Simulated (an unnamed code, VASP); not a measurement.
# One calculation of NiO2, two programs

INCAR

```
PREC = Accurate
ENCUT = 520
EDIFF = 1E-6
ISMEAR = -1
SIGMA = 0.05
LREAL = F
LASPH = T
NELM = 150
ALGO = Normal
ISIF = 2
LWAVE = F
LCHARG = F
ISPIN = 2
MAGMOM = 1 0 0
LORBIT = 11
LMAXMIX = 4
GGA = PS
NBANDS = 22
KPAR = 2
```

KPOINTS

```
regular mesh
0
Gamma
  11 11 11
```

The input POSCAR:

```
NiO2
1.0
    1.4021288975      0.8095194964      6.9742947559
   -1.4021288975      0.8095194964      6.9742947559
    0.0000000000     -1.6190389928      6.9742947559
Ni O
1 2
Direct
   -0.0072500000      0.0156030000     -0.0008730000
    0.3931080000      0.3745410000      0.3668200000
    0.6162770000      0.6126440000      0.6299220000
```

The input input.yaml:

```yaml
crystal:
  lattice:
    - [1.4021288975, 0.8095194964, 6.9742947559]
    - [-1.4021288975, 0.8095194964, 6.9742947559]
    - [0.0, -1.6190389928, 6.9742947559]
  atoms:
    - { symbol: Ni, position: [-0.00725, 0.015603, -0.000873], spin: 1.0 }
    - { symbol: O, position: [0.393108, 0.374541, 0.36682] }
    - { symbol: O, position: [0.616277, 0.612644, 0.629922] }
hamiltonian:
  xc: pbesol
  pseudopotentials: { kind: paw }
magnetization:
  spin_polarized: true
kpoints:
  mp_grid: { grid: [11, 11, 11] }
scf:
  occupations: { method: fermi_dirac, width: 0.05 }
output:
  forces: true
  stress: true
  eigenvalues: true
```

Change from the starting cell: atoms moved at random, drawn with an rms of 0.05 Å.

Alike in both runs: task single point; functional PBEsol; k mesh 11 × 11 × 11; occupations fermi-dirac, width 0.05 eV; collinear spin.

```csv
,VASP,unnamed code
version,VASP 6.6.1,unnamed code
potentials or method,"VASP PAW PBE potentials, release 64 (Ni, O)",unnamed-code PAW
plane-wave cutoff (eV),520,420
valence electrons in the cell,22,30
```

The unnamed code gave:

```
gap on the k mesh at the Fermi level (eV)                     : 1.11
least direct gap on the mesh (eV)                             : 1.32
pressure (GPa)                                                : -3.8
traceless stress, the component that is largest in VASP (GPa) : -2.17
rms of the force components (eV/Å)                            : 1.106
net moment per atom (μB)                                      : 0.00
```

Q: What did VASP give for the same quantities?

A: gap on the k mesh at the Fermi level (eV): 1.09; least direct gap on the mesh (eV): 1.30; pressure (GPa): -3.4; traceless stress, the component that is largest in VASP (GPa): -2.20; rms of the force components (eV/Å): 1.102; net moment per atom (μB): 0.00.

VASP's potentials were made for PBE, not for PBEsol. Atom by atom the forces differ by 0.031 eV/Å (rms over components). VASP's potentials hold 22 valence electrons a cell and the unnamed code's 30, so a difference there can come from the potentials and not from the codes.

Noted on the unnamed code's run: odd divisions of the mesh miss points on the zone boundary, where band edges often lie, so the gap on the mesh can be too wide.

Time and hardware:

|  | VASP | unnamed code |
| --- | --- | --- |
| wall time | not given | 110 s |
| run on | 2 cores (one MPI rank each) | 2 threads |
| processor | Intel Xeon 6975P-C (Granite Rapids) | Arm Neoverse V2 |
| launch command | `mpirun -np 2 vasp_std > vasp.out` | `dft run input.yaml --threads 2 --pin off --max-ram 5632MiB --backend cpu --events-out ev --progress --plain --runs-dir out` |

Each run was timed once on a shared host, so it is rough. A run may also have computed things that aren't shown. The unnamed code was a development build.
